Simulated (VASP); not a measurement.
# CdSiN2 (P-4m2) in VASP: further runs

Runs on CdSiN2. Level: PBE. Tasks: single point.

All numbers are computed with VASP 6.6.1; they aren't measurements. Logs are shortened: lines on timing, memory, paths and dates and some standing lists are left out, and cuts for length are marked.

## (1) The cell of the first run

The structure is tetragonal, space group P-4m2 (No. 115). The conventional cell has a = 3.032 Å, b = 3.032 Å, c = 5.086 Å, α = 90.00°, β = 90.00°, γ = 90.00°. Within 2.9 Å of Cd (site symmetry -4m2) lie 4 N at 2.22 Å. Within 2.4 Å of N (site symmetry 2mm) lie 2 Si at 1.77 Å and 2 Cd at 2.22 Å. Si (site symmetry -4m2) has 4 N at 1.77 Å within 2.4 Å.

## (2) Single point, PBE (11.69 Å³/atom)

INCAR

```
ALGO = Normal
EDIFF = 1E-6
ENCUT = 520
GGA = PE
ISIF = 2
ISMEAR = 0
LASPH = True
LCHARG = False
LREAL = False
LWAVE = False
NBANDS = 21
NELM = 100
PREC = Accurate
SIGMA = 0.01
```

KPOINTS

```
k-points
0
Gamma
  8 8 4
```

POSCAR

```
CdSiN2
1.0
    3.0320195109      0.0000000000      0.0000000000
    0.0000000000      3.0320195109      0.0000000000
    0.0000000000      0.0000000000      5.0862682523
Cd N Si
1 2 1
Direct
    0.0000000000      0.0000000000      0.0000000000
    0.0000000000      0.5000000000      0.3198118653
    0.5000000000      0.0000000000      0.6801881347
    0.5000000000      0.5000000000      0.5000000000
```

Potentials or basis: VASP PAW PBE potentials, release 64 (Cd, N, Si).

Run with:

```bash
$ cat potpaw_PBE.64/Cd/POTCAR potpaw_PBE.64/N/POTCAR potpaw_PBE.64/Si/POTCAR > POTCAR
$ mpirun -np 1 vasp_std > vasp.out
```

OUTCAR:

```text
EDIFF = 1E-6
   ENCUT = 520
   GGA = PE
   ISIF = 2
   ISMEAR = 0
   LASPH = True
   LREAL = False
   NELM = 100
   PREC = Accurate

 ion  position               nearest neighbor table
   1  0.000  0.000  0.000-   2 2.22   3 2.22   2 2.22   3 2.22   4 3.33   4 3.33   4 3.33   4 3.33
                             4 3.33   4 3.33   4 3.33   4 3.33
   2  0.000  0.500  0.320-   4 1.77   4 1.77   1 2.22   1 2.22
   3  0.500  0.000  0.680-   4 1.77   4 1.77   1 2.22   1 2.22
   4  0.500  0.500  0.500-   2 1.77   3 1.77   3 1.77   2 1.77   1 3.33   1 3.33   1 3.33   1 3.33
                             1 3.33   1 3.33   1 3.33   1 3.33

  LATTYP: Found a simple tetragonal cell.
 ALAT       =     3.0320195109
 C/A-ratio  =     1.6775183121

  Lattice vectors:

 A1 = (   3.0320195109,   0.0000000000,   0.0000000000)
 A2 = (   0.0000000000,   3.0320195109,   0.0000000000)
 A3 = (   0.0000000000,   0.0000000000,   5.0862682523)

Analysis of symmetry for initial positions (statically):
=====================================================================
 Subroutine PRICEL returns:
 Original cell was already a primitive cell.

 Routine SETGRP: Setting up the symmetry group for a
 simple tetragonal supercell.

 Subroutine GETGRP returns: Found  8 space group operations
 (whereof  8 operations were pure point group operations)
 out of a pool of 16 trial point group operations.

The static configuration has the point symmetry D_2d.

Analysis of symmetry for dynamics (positions and initial velocities):
=====================================================================
 Subroutine PRICEL returns:
 Original cell was already a primitive cell.

 Routine SETGRP: Setting up the symmetry group for a
 simple tetragonal supercell.

 Subroutine GETGRP returns: Found  8 space group operations
 (whereof  8 operations were pure point group operations)
 out of a pool of 16 trial point group operations.

The dynamic configuration has the point symmetry D_2d.

 Subroutine INISYM returns: Found  8 space group operations
 (whereof  8 operations are pure point group operations),
 and found     1 'primitive' translations

----------------------------------------------------------------------------------------

                                     Primitive cell

  volume of cell :      46.7588

  direct lattice vectors                    reciprocal lattice vectors
     3.032019511  0.000000000  0.000000000     0.329813181  0.000000000  0.000000000
     0.000000000  3.032019511  0.000000000     0.000000000  0.329813181  0.000000000
     0.000000000  0.000000000  5.086268252     0.000000000  0.000000000  0.196607798

  length of vectors
     3.032019511  3.032019511  5.086268252     0.329813181  0.329813181  0.196607798

  position of ions in fractional coordinates (direct lattice)
     0.000000000  0.000000000  0.000000000
     0.000000000  0.500000000  0.319811865
     0.500000000  0.000000000  0.680188135
     0.500000000  0.500000000  0.500000000

  ion indices of the primitive-cell ions
   primitive index   ion index
                 1           1
                 2           2
                 3           3
                 4           4

----------------------------------------------------------------------------------------

 KPOINTS: k-points

Automatic generation of k-mesh.
 Grid dimensions read from file:
 generate k-points for:    8    8    4

 Generating k-lattice:

  Cartesian coordinates                     Fractional coordinates (reciprocal lattice)
     0.041226648  0.000000000  0.000000000     0.125000000  0.000000000  0.000000000
     0.000000000  0.041226648  0.000000000     0.000000000  0.125000000  0.000000000
     0.000000000  0.000000000  0.049151949     0.000000000  0.000000000  0.250000000

  Length of vectors
     0.041226648  0.041226648  0.049151949

  Shift w.r.t. Gamma in fractional coordinates (k-lattice)
     0.000000000  0.000000000  0.000000000

 Subroutine IBZKPT returns following result:
 ===========================================

 Found     45 irreducible k-points:

 Following reciprocal coordinates:
            Coordinates               Weight
  0.000000  0.000000  0.000000      1.000000
  0.125000  0.000000  0.000000      4.000000
  0.250000  0.000000  0.000000      4.000000
  0.375000  0.000000  0.000000      4.000000
  0.500000  0.000000  0.000000      2.000000
  0.125000  0.125000  0.000000      4.000000
[... 16 lines left out ...]
  0.375000  0.125000  0.250000     16.000000
  0.500000  0.125000  0.250000      8.000000
 [... further k-points ...]
   k-points           NKPTS =     45   k-points in BZ     NKDIM =     45   number of bands    NBANDS=     21
   number of dos      NEDOS =    301   number of ions     NIONS =      4
   total plane-waves  NPLWV =  23040
   dimension x,y,z NGX =    24 NGY =   24 NGZ =   40
   dimension x,y,z NGXF=    48 NGYF=   48 NGZF=   80
   ions per type =               1   2   1
   NGX,Y,Z   is equivalent  to a cutoff of  13.16, 13.16, 13.07 a.u.
   NGXF,Y,Z  is equivalent  to a cutoff of  26.32, 26.32, 26.15 a.u.
 SYSTEM =  unknown system
   PREC   = accura    normal or accurate (medium, high low for compatibility)
   ISTART =      0    job   : 0-new  1-cont  2-samecut
   ICHARG =      2    charge: 1-file 2-atom 10-const
   ISPIN  =      1    spin polarized calculation?
   LNONCOLLINEAR =      F non collinear calculations
   LSORBIT =      F    spin-orbit coupling
   LASPH  =      T    aspherical Exc in radial PAW
   ENCUT  =  520.0 eV  38.22 Ry    6.18 a.u.   5.64  5.64  9.46*2*pi/ulx,y,z
   NELM   =    100;   NELMIN=  2; NELMDL= -5     # of ELM steps
   EDIFF  = 0.1E-05   stopping-criterion for ELM
   LREAL  =      F    real-space projection
   EDIFFG = 0.1E-04   stopping-criterion for IOM
   NSW    =      0    number of steps for IOM
   IBRION =     -1    ionic relax: 0-MD 1-quasi-New 2-CG
   NFREE  =      0    steps in history (QN), initial steepest desc. (CG)
   ISIF   =      2    stress and relaxation
   ISYM   =      2    0-nonsym 1-usesym 2-fastsym
   POTIM  = 0.5000    time-step for ionic-motion
   TEBEG  =    0.0;   TEEND  =   0.0 temperature during run
   PSTRESS=    0.0 pullay stress
   NELECT =      26.0000    total number of electrons
   NUPDOWN=      -1.0000    fix difference up-down
   EMIN   =  10.00;   EMAX   =-10.00  energy-range for DOS
   EFERMI =   0.00;   METHOD = LEGACY
   ISMEAR =     0;   SIGMA  =   0.01  broadening in eV -4-tet -1-fermi 0-gaus
   EFERMI_NEDOS =   21; number of points for ismear=-14 and -15
   IALGO  =     38    algorithm
   IMIX   =      4    mixing-type and parameters
     AMIX     =   0.40;   BMIX     =  1.00
     AMIX_MAG =   1.60;   BMIX_MAG =  1.00
  volume/ion in A,a.u.               =      11.69        78.89
  Fermi-wavevector in a.u.,A,eV,Ry     =   1.346206  2.543961 24.657440  1.812271
  Thomas-Fermi vector in A             =   2.474057
   LORBIT       =      0    0 simple, 1 ext, 2 COOP (PROOUT), +10 PAW based schemes
   GGA     = PE    functional components
   LHFCALC =     F    Hartree Fock is set to
   AEXX    =    0.0000 exact exchange contribution
   IVDW    =     0    specifies the selected vdW correction
   LEPSILON=     F    determine dielectric tensor
   LRPA    =     F    only Hartree local field effects (RPA)
 non-spin polarized calculation
 Gauss-broadening in eV      SIGMA  =   0.01
  energy-cutoff  :      520.00
  volume of cell :       46.76
 maximum number of plane-waves:      1272
 NGX is ok and might be reduce to    24

 number of electron      25.9999996 magnetization

 Free energy of the ion-electron system (eV)
  ---------------------------------------------------
  ext. energy  EPLUGINS =         0.00000000
  ---------------------------------------------------
  free energy    TOTEN  =       -24.27489071 eV

  energy without entropy =      -24.27489071  energy(sigma->0) =      -24.27489071

 E-fermi :   5.3324     XC(G=0): -11.4690

 val. band max:        5.2910449072   @ k =   0.5000   0.0000   0.5000
 cond. band min:       6.5211764951   @ k =   0.0000   0.0000   0.0000
 fundamental gap:      1.2301315879
 Fermi energy:         5.3323620849

 k-point     1 :       0.0000    0.0000    0.0000
  band No.  band energies     occupation
      1     -11.7358      2.00000
      2      -8.7290      2.00000
      3      -3.2636      2.00000
      4      -2.9393      2.00000
      5      -2.3632      2.00000
      6      -2.3632      2.00000
[... 13 lines left out ...]
     20      16.4449      0.00000
     21      19.0826      0.00000

 k-point     2 :       0.1250    0.0000    0.0000
  band No.  band energies     occupation
      1     -11.5721      2.00000
      2      -8.7233      2.00000
      3      -3.2074      2.00000
      4      -2.8281      2.00000
      5      -2.4671      2.00000
      6      -2.3474      2.00000
[... 13 lines left out ...]
     20      16.5829      0.00000
     21      18.7887      0.00000

 k-point     3 :       0.2500    0.0000    0.0000
  band No.  band energies     occupation
      1     -11.1063      2.00000
      2      -8.7629      2.00000
      3      -3.2040      2.00000
      4      -2.9114      2.00000
      5      -2.4357      2.00000
      6      -2.3108      2.00000
[... 13 lines left out ...]
     20      16.3238      0.00000
     21      19.0985      0.00000
[... 457 lines left out ...]
 k-point    23 :       0.3750    0.1250    0.2500
  band No.  band energies     occupation
      1     -10.2566      2.00000
      2      -8.9631      2.00000
      3      -3.3813      2.00000
      4      -2.9449      2.00000
      5      -2.5120      2.00000
      6      -2.4312      2.00000
[... 13 lines left out ...]
     20      17.2683      0.00000
     21      17.8935      0.00000

 k-point    24 :       0.5000    0.1250    0.2500
  band No.  band energies     occupation
      1      -9.7957      2.00000
      2      -9.2126      2.00000
      3      -3.6122      2.00000
      4      -2.9879      2.00000
      5      -2.5532      2.00000
      6      -2.3954      2.00000
[... 13 lines left out ...]
     20      17.1487      0.00000
     21      18.5685      0.00000

 [... further k-points ...]

------------------------ aborting loop because EDIFF is reached ----------------------------------------

  FORCE on cell =-STRESS in cart. coord.  units (eV):
  Direction    XX          YY          ZZ          XY          YZ          ZX
  --------------------------------------------------------------------------------------
  -------------------------------------------------------------------------------------
  Total        1.8399879      1.8399879      2.0846503      0.0000000      0.0000000      0.0000000
  in kB       63.0466925     63.0466925     71.4299826      0.0000000      0.0000000      0.0000000
  external PRESSURE =      65.8411225 kB  Pullay stress =       0.0000000 kB

 VOLUME and BASIS-vectors are now :
 -----------------------------------------------------------------------------
  energy-cutoff  :      520.00
  volume of cell :       46.76
      direct lattice vectors                 reciprocal lattice vectors
     3.032019511  0.000000000  0.000000000     0.329813181  0.000000000  0.000000000
     0.000000000  3.032019511  0.000000000     0.000000000  0.329813181  0.000000000
     0.000000000  0.000000000  5.086268252     0.000000000  0.000000000  0.196607798

 POSITION                                       TOTAL-FORCE (eV/Angst)
 -----------------------------------------------------------------------------------
      0.00000      0.00000      0.00000         0.000000     -0.000000      0.000000
      0.00000      1.51601      1.62665         0.000000     -0.000000      0.002085
      1.51601      0.00000      3.45962         0.000000     -0.000000     -0.002085
      1.51601      1.51601      2.54313         0.000000      0.000000      0.000000
 -----------------------------------------------------------------------------------
    total drift:                               -0.000000      0.000000      0.000000

  FREE ENERGIE OF THE ION-ELECTRON SYSTEM (eV)
  ---------------------------------------------------
  free  energy   TOTEN  =       -24.2748907093 eV

  energy  without entropy=      -24.2748907093  energy(sigma->0) =      -24.27489071
```

Run time: 30 s. Hardware: 1 thread of Intel Xeon 8481C, shared host; peak memory 0.19 GiB.

What came out:

| Item | Value |
| --- | --- |
| Free energy | -24.2749 eV |
| Pressure | 6.6 GPa |
| Band gap on the k mesh | 1.23 eV (least direct gap 1.26 eV) |

Forces on the atoms (eV/Å):
```
Cd   0.000  0.000  0.000
N    0.000  0.000  0.002
N    0.000  0.000 -0.002
Si   0.000  0.000  0.000
```

Stress tensor (GPa, compression positive):
```
6.30 0.00 0.00
0.00 6.30 0.00
0.00 0.00 7.14
```

Levels at points of the mesh, in eV from the valence-band top:
```csv
k point,band 9,band 10,band 11,band 12,band 13,band 14,band 15,band 16,band 17,band 18
"(0.00, 0.00, 0.00)",-3.98,-3.98,-2.52,-0.03,-0.03,1.23,4.38,6.33,10.82,11.07
"(0.50, 0.00, 0.00)",-4.95,-3.28,-3.22,-3.08,-0.11,4.14,5.35,5.43,9.43,10.13
"(0.50, 0.50, 0.00)",-5.02,-3.78,-2.48,-2.48,-1.67,2.91,2.91,6.67,7.30,10.83
"(0.00, 0.00, 0.50)",-3.83,-3.62,-3.62,-0.47,-0.47,3.73,4.09,4.26,8.21,11.88
"(0.50, 0.00, 0.50)",-5.34,-3.25,-1.87,-1.38,0.00,3.28,4.06,6.22,9.04,9.40
"(0.50, 0.50, 0.50)",-4.60,-4.26,-3.42,-3.42,-1.83,5.59,5.59,7.60,7.60,8.52
```

Caveat: the cell stands under pressure. A k mesh can miss the band edges.

(Continued in part 2 of 2.)
